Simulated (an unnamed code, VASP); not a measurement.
**H in VASP and in the unnamed code**

INCAR

```
  PREC = Accurate
  ENCUT = 600
  EDIFF = 1E-7
  ISMEAR = 0
  SIGMA = 0.1
  LREAL = False
  LASPH = True
  NELM = 80
  ALGO = Normal
  ISIF = 3
  LWAVE = False
  LCHARG = False
  GGA = PS
  IBRION = 2
  NSW = 90
  EDIFFG = -0.04
```

File KPOINTS:

```
Automatic mesh
0
Gamma
  8 8 8
```

POSCAR

```
H
1.0
    0.0000000000      1.7206578369      1.7206578369
    1.7206578369      0.0000000000      1.7206578369
    1.7206578369      1.7206578369      0.0000000000
H
1
Direct
    0.0000000000      0.0000000000      0.0000000000
```

Input for the unnamed code:

```yaml
crystal:
  lattice:
    - [0.0, 1.7206578369, 1.7206578369]
    - [1.7206578369, 0.0, 1.7206578369]
    - [1.7206578369, 1.7206578369, 0.0]
  atoms:
    - { symbol: H, position: [0.0, 0.0, 0.0] }
basis:
  ecutwfc: 420
kpoints:
  mp_grid: { grid: [8, 8, 8] }
hamiltonian:
  xc: pbesol
scf:
  occupations: { method: gaussian, width: 0.1 }
  lower_state_search: "off"
output:
  forces: true
  stress: true
  eigenvalues: true
relax:
  adjacent_minimum: "off"
  f_tol: 0.04
  max_steps: 70
  cell: { stress_tol: 0.4 }
```

Alike in both runs: task relaxation of cell and atoms; functional PBEsol; k mesh 8 × 8 × 8; occupations gaussian, width 0.1 eV; no spin polarisation.

```csv
,VASP,unnamed code
version,VASP 6.6.1,unnamed code
potentials or method,"VASP PAW PBE potentials, release 64 (H), cutoff 600 eV","scalar-relativistic, plane waves, PAW"
valence electrons in the cell,1,1
```

The unnamed code gave:

| Quantity | Value |
| --- | --- |
| gap on the k mesh at the Fermi level, each at its own relaxed structure (eV) | none |
| relaxed volume (Å³/atom) | 2.92 |
| relaxed length of the cell vector where the two differ most in proportion (Å) | 1.605 |

Which values does VASP return?

gap on the k mesh at the Fermi level, each at its own relaxed structure (eV): none; relaxed volume (Å³/atom): 2.93; relaxed length of the cell vector where the two differ most in proportion (Å): 1.607.

VASP's potentials were made for PBE, not for PBEsol. A gap of «none» marks a metal or a gap that the smearing closes.

The k mesh is coarse, so the values compare programs but aren't converged. Noted on VASP's run: the volume moved by over 15 %.
